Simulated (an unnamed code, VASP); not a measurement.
Al3TlP4 in VASP and in the unnamed code

```
Al P Tl
1.0
    -5.64614    5.64737    0.00424
    -5.64834    0.00205    5.64830
    -0.00446    5.64715    5.64588
Al P Tl
6 8 2
Direct
  0.00160 0.00110 0.99971
  0.00271 0.49867 0.00068
  0.50213 0.49877 0.00026
  0.50154 0.00104 0.49975
  0.00222 0.49871 0.50022
  0.50254 0.49884 0.50075
  0.86894 0.86697 0.36703
  0.39217 0.85971 0.39013
  0.87006 0.39575 0.36813
  0.89247 0.85958 0.89005
  0.37720 0.37531 0.37534
  0.36908 0.86687 0.86713
  0.87725 0.37534 0.87523
  0.37023 0.39553 0.86826
  0.50073 0.99926 0.99828
  0.00037 0.99950 0.49823
```

Alike in both runs: task single point; functional PBE; k mesh 4 × 4 × 4; occupations gaussian, width 0.02 eV; no spin polarisation.

|  | VASP | unnamed code |
| --- | --- | --- |
| version | VASP 6.6.1 | unnamed code |
| potentials or method | VASP PAW PBE potentials, release 64 (Al, P, Tl_d) | scalar-relativistic, plane waves, PAW |
| plane-wave cutoff (eV) | 520 | 420 |
| valence electrons in the cell | 84 | 84 |

```csv
,VASP,unnamed code,unnamed code less VASP
gap on the k mesh at the Fermi level (eV),0.82,0.82,+0.008
least direct gap on the mesh (eV),0.82,0.82,+0.008
pressure (GPa),-0.1,0.0,+0.10
rms of the force components (eV/Å),0.013,0.013,+0.0002
```

Atom by atom the forces differ by 0.002 eV/Å (rms over components).

Neither program's run includes spin-orbit coupling.

Cost of the runs:

- unnamed code: 24 s of wall time on 4 threads of an Arm Neoverse V2, started by `dft run input.yaml --threads 4 --pin off --max-ram 9216MiB --backend cpu --events-out ev --progress --plain --runs-dir out`.

Each run was timed once on a host shared with other jobs, which can slow it. A run may also have computed things that aren't shown. The unnamed code was a development build.
